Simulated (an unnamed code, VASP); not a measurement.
# Two plane-wave programs on CdSe

```
CELL_PARAMETERS angstrom
-2.19099 2.19099 3.09519
2.19099 -2.19099 3.09519
2.19099 2.19099 -3.09519
ATOMIC_POSITIONS crystal
Cd 0.00000 0.00000 0.00000
Se 0.25000 0.75000 0.50000
```

Alike in both runs: task relaxation of cell and atoms; functional PBE; k mesh 12 × 12 × 12; no spin polarisation.

|  | VASP | unnamed code |
| --- | --- | --- |
| version | VASP 6.6.1 | unnamed code |
| potentials or method | VASP PAW PBE potentials, release 64 (Cd, Se) | scalar-relativistic, plane waves, PAW |
| plane-wave cutoff (eV) | 500 | 420 |
| occupations | gaussian, width 0.01 eV | fixed |
| valence electrons in the cell | 18 | 36 |

VASP gave:

| Item | Value |
| --- | --- |
| gap on the k mesh at the Fermi level, each at its own relaxed structure (eV) | 0.48 |
| relaxed volume (Å³/atom) | 29.89 |
| relaxed length of the cell vector where the two differ most in proportion (Å) | 4.389 |

Task: Estimate the unnamed code's values.

Result: gap on the k mesh at the Fermi level, each at its own relaxed structure (eV): 0.49; relaxed volume (Å³/atom): 29.73; relaxed length of the cell vector where the two differ most in proportion (Å): 4.381.

VASP's potentials hold 18 valence electrons a cell and the unnamed code's 36, so a difference there can come from the potentials and not from the codes.

How long it took:

- unnamed code: 54 s of wall time on 1 thread of an Arm Neoverse V2, started by `dft run input.yaml --threads 1 --pin off --max-ram 2560MiB --backend cpu --events-out ev --progress --plain --runs-dir out`.

Each run was timed once on a shared host, so it is rough. The unnamed code's time covers its whole relaxation, of 4 steps. The unnamed code was a development build. These times show the scale of the cost.
